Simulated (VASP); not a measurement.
# Si15Ge (a cell with a defect) in VASP: single point with LDA

Aim: the single point of Si15Ge (a cell with a defect) with LDA.

Everything below comes from runs of VASP 6.6.1. Logs are shortened: lines on timing, memory, paths and dates and some standing lists are left out, and cuts for length are marked.

### 1 The cell of the first run

The cell holds a defect, 16 atoms: a = 7.654 Å, b = 7.654 Å, c = 7.654 Å, α = 60.04°, β = 60.04°, γ = 60.04°.

### 2 Single point, LDA

INCAR

```
SYSTEM = Si15Ge
PREC = Accurate
ENCUT = 410
EDIFF = 1E-6
ISMEAR = 0
SIGMA = 0.01
LREAL = .FALSE.
LASPH = .TRUE.
NELM = 120
ALGO = Normal
ISIF = 2
LWAVE = .FALSE.
LCHARG = .TRUE.
LELF = .TRUE.
LVHAR = .TRUE.
ISYM = 0
NBANDS = 51
GGA_COMPAT = .FALSE.
```

KPOINTS

```
Automatic mesh
0
Gamma
  4 4 4
  0.5 0.5 0.5
```

POSCAR

```
Si15Ge
1.0
   -0.0032728685      5.4118780289      5.4118780289
    5.4118780289     -0.0032728685      5.4118780289
    5.4118780289      5.4118780289     -0.0032728685
Ge Si
1 15
Direct
   -0.0000083926     -0.0000083926     -0.0000083926
   -0.0000528788     -0.0000528788      0.5000046521
   -0.0000528788      0.5000046521     -0.0000528788
   -0.0000267447      0.4999620513      0.4999620513
    0.1263210942      0.1263210942      0.1263210942
    0.1262746472      0.1262746472      0.6212717948
    0.1262746472      0.6212717948      0.1262746472
    0.1251954053      0.6249612564      0.6249612564
    0.5000046521     -0.0000528788     -0.0000528788
    0.4999620513     -0.0000267447      0.4999620513
    0.4999620513      0.4999620513     -0.0000267447
    0.4999735893      0.4999735893      0.4999735893
    0.6212717948      0.1262746472      0.1262746472
    0.6249612564      0.1251954053      0.6249612564
    0.6249612564      0.6249612564      0.1251954053
    0.6249784492      0.6249784492      0.6249784492
```

Potentials or basis: VASP PAW LDA potentials, release 64 (Ge_d, Si).

Launch:

```bash
$ cat potpaw_LDA.64/Ge_d/POTCAR potpaw_LDA.64/Si/POTCAR > POTCAR
$ mpirun -np 1 vasp_std > vasp.out
```

OUTCAR:

```text
SYSTEM = Si15Ge
   PREC = Accurate
   ENCUT = 410
   EDIFF = 1E-6
   ISMEAR = 0
   LREAL = .FALSE.
   LASPH = .TRUE.
   NELM = 120
   ISIF = 2
   ISYM = 0

 ion  position               nearest neighbor table
   1  1.000  1.000  1.000-   5 2.37   6 2.37   7 2.37  13 2.37
   2  1.000  1.000  0.500-   6 2.34   5 2.34   8 2.34  14 2.34
   3  1.000  0.500  1.000-   7 2.34   5 2.34   8 2.34  15 2.34
   4  1.000  0.500  0.500-   6 2.34   7 2.34   8 2.34  16 2.34
   5  0.126  0.126  0.126-   2 2.34   3 2.34   9 2.34   1 2.37
   6  0.126  0.126  0.621-   2 2.34   4 2.34  10 2.34   1 2.37
[... 8 lines left out ...]
  15  0.625  0.625  0.125-  12 2.34  11 2.34   3 2.34   9 2.34
  16  0.625  0.625  0.625-  12 2.34  11 2.34   4 2.34  10 2.34

IMPORTANT INFORMATION: All symmetrisations will be switched off!
NOSYMM: (Re-)initialisation of all symmetry stuff for point group C_1.

----------------------------------------------------------------------------------------

                                     Primitive cell

  volume of cell :     317.2983

  direct lattice vectors                    reciprocal lattice vectors
    -0.003272869  5.411878029  5.411878029    -0.092305602  0.092361458  0.092361458
     5.411878029 -0.003272869  5.411878029     0.092361458 -0.092305602  0.092361458
     5.411878029  5.411878029 -0.003272869     0.092361458  0.092361458 -0.092305602

  length of vectors
     7.653552006  7.653552006  7.653552006     0.159942497  0.159942497  0.159942497

  position of ions in fractional coordinates (direct lattice)
     0.999991607  0.999991607  0.999991607
     0.999947121  0.999947121  0.500004652
     0.999947121  0.500004652  0.999947121
     0.999973255  0.499962051  0.499962051
     0.126321094  0.126321094  0.126321094
     0.126274647  0.126274647  0.621271795
[... 8 lines left out ...]
     0.624961256  0.624961256  0.125195405
     0.624978449  0.624978449  0.624978449

  ion indices of the primitive-cell ions
   primitive index   ion index
                 1           1
                 2           2
                 3           3
                 4           4
                 5           5
                 6           6
[... 8 lines left out ...]
                15          15
                16          16

----------------------------------------------------------------------------------------

 KPOINTS: Automatic mesh

Automatic generation of k-mesh.
 Grid dimensions read from file:
 generate k-points for:    4    4    4

 Generating k-lattice:

  Cartesian coordinates                     Fractional coordinates (reciprocal lattice)
    -0.023076401  0.023090365  0.023090365     0.250000000  0.000000000  0.000000000
     0.023090365 -0.023076401  0.023090365     0.000000000  0.250000000  0.000000000
     0.023090365  0.023090365 -0.023076401     0.000000000  0.000000000  0.250000000

  Length of vectors
     0.039985624  0.039985624  0.039985624

  Shift w.r.t. Gamma in fractional coordinates (k-lattice)
     0.500000000  0.500000000  0.500000000

 Subroutine IBZKPT returns following result:
 ===========================================

 Found     32 irreducible k-points:

 Following reciprocal coordinates:
            Coordinates               Weight
  0.125000  0.125000  0.125000      2.000000
  0.375000  0.125000  0.125000      2.000000
  0.125000  0.375000  0.125000      2.000000
  0.125000  0.125000  0.375000      2.000000
 -0.375000  0.125000  0.125000      2.000000
  0.125000 -0.375000  0.125000      2.000000
[... 16 lines left out ...]
 -0.375000  0.125000 -0.125000      2.000000
  0.375000  0.125000 -0.125000      2.000000
 [... further k-points ...]
   k-points           NKPTS =     32   k-points in BZ     NKDIM =     32   number of bands    NBANDS=     51
   number of dos      NEDOS =    301   number of ions     NIONS =     16
   total plane-waves  NPLWV = 157464
   dimension x,y,z NGX =    54 NGY =   54 NGZ =   54
   dimension x,y,z NGXF=   108 NGYF=  108 NGZF=  108
   ions per type =               1  15
   NGX,Y,Z   is equivalent  to a cutoff of  11.73, 11.73, 11.73 a.u.
   NGXF,Y,Z  is equivalent  to a cutoff of  23.46, 23.46, 23.46 a.u.
 SYSTEM =  Si15Ge
   PREC   = accura    normal or accurate (medium, high low for compatibility)
   ISTART =      0    job   : 0-new  1-cont  2-samecut
   ICHARG =      2    charge: 1-file 2-atom 10-const
   ISPIN  =      1    spin polarized calculation?
   LNONCOLLINEAR =      F non collinear calculations
   LSORBIT =      F    spin-orbit coupling
   LASPH  =      T    aspherical Exc in radial PAW
   ENCUT  =  410.0 eV  30.13 Ry    5.49 a.u.  12.64 12.64 12.64*2*pi/ulx,y,z
   NELM   =    120;   NELMIN=  2; NELMDL= -5     # of ELM steps
   EDIFF  = 0.1E-05   stopping-criterion for ELM
   LREAL  =      F    real-space projection
   EDIFFG = 0.1E-04   stopping-criterion for IOM
   NSW    =      0    number of steps for IOM
   IBRION =     -1    ionic relax: 0-MD 1-quasi-New 2-CG
   NFREE  =      0    steps in history (QN), initial steepest desc. (CG)
   ISIF   =      2    stress and relaxation
   ISYM   =      0    0-nonsym 1-usesym 2-fastsym
   POTIM  = 0.5000    time-step for ionic-motion
   TEBEG  =    0.0;   TEEND  =   0.0 temperature during run
   PSTRESS=    0.0 pullay stress
   NELECT =      74.0000    total number of electrons
   NUPDOWN=      -1.0000    fix difference up-down
   EMIN   =  10.00;   EMAX   =-10.00  energy-range for DOS
   EFERMI =   0.00;   METHOD = LEGACY
   ISMEAR =     0;   SIGMA  =   0.01  broadening in eV -4-tet -1-fermi 0-gaus
   EFERMI_NEDOS =   21; number of points for ismear=-14 and -15
   IALGO  =     38    algorithm
   IMIX   =      4    mixing-type and parameters
     AMIX     =   0.40;   BMIX     =  1.00
     AMIX_MAG =   1.60;   BMIX_MAG =  1.00
  volume/ion in A,a.u.               =      19.83       133.83
  Fermi-wavevector in a.u.,A,eV,Ry     =   1.007696  1.904269 13.816049  1.015451
  Thomas-Fermi vector in A             =   2.140517
   LORBIT       =      0    0 simple, 1 ext, 2 COOP (PROOUT), +10 PAW based schemes
   GGA     = CA    functional components
   LHFCALC =     F    Hartree Fock is set to
   AEXX    =    0.0000 exact exchange contribution
   IVDW    =     0    specifies the selected vdW correction
   LEPSILON=     F    determine dielectric tensor
   LRPA    =     F    only Hartree local field effects (RPA)
 non-spin polarized calculation
 Gauss-broadening in eV      SIGMA  =   0.01
  energy-cutoff  :      410.00
  volume of cell :      317.30
 maximum number of plane-waves:      5993
 NGX is ok and might be reduce to    54
   NGX = 25   NGY = 25   NGZ = 25

 number of electron      74.0000007 magnetization

 Free energy of the ion-electron system (eV)
  ---------------------------------------------------
  ext. energy  EPLUGINS =         0.00000000
  ---------------------------------------------------
  free energy    TOTEN  =       -94.56389279 eV

  energy without entropy =      -94.56389279  energy(sigma->0) =      -94.56389279

 E-fermi :   5.8533     XC(G=0):  -9.7223

 val. band max:        5.7870549251   @ k =   0.1250   0.1250   0.1250
 cond. band min:       6.3721131562   @ k =   0.1250   0.1250   0.1250
 fundamental gap:      0.5850582311
 Fermi energy:         5.8532738238

 k-point     1 :       0.1250    0.1250    0.1250
  band No.  band energies     occupation
      1     -18.3854      2.00000
      2     -18.3845      2.00000
      3     -18.3845      2.00000
      4     -18.3562      2.00000
      5     -18.3562      2.00000
      6      -6.2187      2.00000
[... 41 lines left out ...]
     48       8.4463      0.00000
     49       8.5299      0.00000

 k-point     2 :       0.3750    0.1250    0.1250
  band No.  band energies     occupation
      1     -18.3853      2.00000
      2     -18.3845      2.00000
      3     -18.3845      2.00000
      4     -18.3562      2.00000
      5     -18.3562      2.00000
      6      -5.9471      2.00000
[... 41 lines left out ...]
     48       8.7477      0.00000
     49       8.7810      0.00000

 k-point     3 :       0.1250    0.3750    0.1250
  band No.  band energies     occupation
      1     -18.3853      2.00000
      2     -18.3845      2.00000
      3     -18.3845      2.00000
      4     -18.3562      2.00000
      5     -18.3562      2.00000
      6      -5.9471      2.00000
[... 41 lines left out ...]
     48       8.7477      0.00000
     49       8.7811      0.00000

 k-point     4 :       0.1250    0.1250    0.3750
  band No.  band energies     occupation
      1     -18.3853      2.00000
      2     -18.3845      2.00000
      3     -18.3845      2.00000
      4     -18.3562      2.00000
      5     -18.3562      2.00000
      6      -5.9471      2.00000
[... 977 lines left out ...]
     48       9.0927      0.00000
     49       9.1131      0.00000

 k-point    23 :      -0.3750    0.1250   -0.1250
  band No.  band energies     occupation
      1     -18.3853      2.00000
      2     -18.3845      2.00000
      3     -18.3844      2.00000
      4     -18.3562      2.00000
      5     -18.3562      2.00000
      6      -5.6807      2.00000
[... 41 lines left out ...]
     48       9.0927      0.00000
     49       9.1131      0.00000

 k-point    24 :       0.3750    0.1250   -0.1250
  band No.  band energies     occupation
      1     -18.3853      2.00000
      2     -18.3845      2.00000
      3     -18.3844      2.00000
      4     -18.3562      2.00000
      5     -18.3562      2.00000
      6      -5.6807      2.00000
[... 41 lines left out ...]
     48       9.0927      0.00000
     49       9.1131      0.00000

 [... further k-points ...]

 [bands above 49 left out]

------------------------ aborting loop because EDIFF is reached ----------------------------------------

  FORCE on cell =-STRESS in cart. coord.  units (eV):
  Direction    XX          YY          ZZ          XY          YZ          ZX
  --------------------------------------------------------------------------------------
  -------------------------------------------------------------------------------------
  Total        0.0380140      0.0380242      0.0380040      0.0063866      0.0064871      0.0063964
  in kB        0.1919491      0.1920009      0.1918986      0.0322486      0.0327561      0.0322981
  external PRESSURE =       0.1919495 kB  Pullay stress =       0.0000000 kB

 VOLUME and BASIS-vectors are now :
 -----------------------------------------------------------------------------
  energy-cutoff  :      410.00
  volume of cell :      317.30
      direct lattice vectors                 reciprocal lattice vectors
    -0.003272869  5.411878029  5.411878029    -0.092305602  0.092361458  0.092361458
     5.411878029 -0.003272869  5.411878029     0.092361458 -0.092305602  0.092361458
     5.411878029  5.411878029 -0.003272869     0.092361458  0.092361458 -0.092305602

 POSITION                                       TOTAL-FORCE (eV/Angst)
 -----------------------------------------------------------------------------------
     10.82039     10.82039     10.82039         0.000512      0.000512      0.000507
      8.11428      8.11428     10.82155         0.000177      0.000177     -0.000865
      8.11428     10.82155      8.11428         0.000176     -0.000867      0.000180
      5.40819      8.11583      8.11583         0.001276      0.000231      0.000231
      1.36686      1.36686      1.36686         0.002365      0.002366      0.002365
      4.04522      4.04522      1.36473        -0.002760     -0.002762      0.001984
[... 8 lines left out ...]
      4.05771      4.05771      6.76402        -0.000577     -0.000579      0.000168
      6.76257      6.76257      6.76257         0.000176      0.000175      0.000176
 -----------------------------------------------------------------------------------
    total drift:                               -0.000001     -0.000003     -0.000005

  FREE ENERGIE OF THE ION-ELECTRON SYSTEM (eV)
  ---------------------------------------------------
  free  energy   TOTEN  =       -94.5638927948 eV

  energy  without entropy=      -94.5638927948  energy(sigma->0) =      -94.56389279
```

Run time: 19 min. Hardware: 1 thread of Oxide Virtual Turin-like, shared host; peak memory 0.43 GiB.

What came out:

* Free energy: -94.5639 eV
* Pressure: 0.0 GPa
* Largest force: 0.004 eV/Å
* Band gap on the k mesh: 0.58 eV

Forces on the atoms (eV/Å):
```
Ge   0.001  0.001  0.001
Si   0.000  0.000 -0.001
Si   0.000 -0.001  0.000
Si   0.001  0.000  0.000
Si   0.002  0.002  0.002
Si  -0.003 -0.003  0.002
Si  -0.003  0.002 -0.003
Si   0.000 -0.001 -0.001
Si  -0.001  0.000  0.000
Si   0.000  0.001  0.000
Si   0.000  0.000  0.001
Si   0.000  0.000  0.000
Si   0.002 -0.003 -0.003
Si  -0.001  0.000 -0.001
Si  -0.001 -0.001  0.000
Si   0.000  0.000  0.000
```
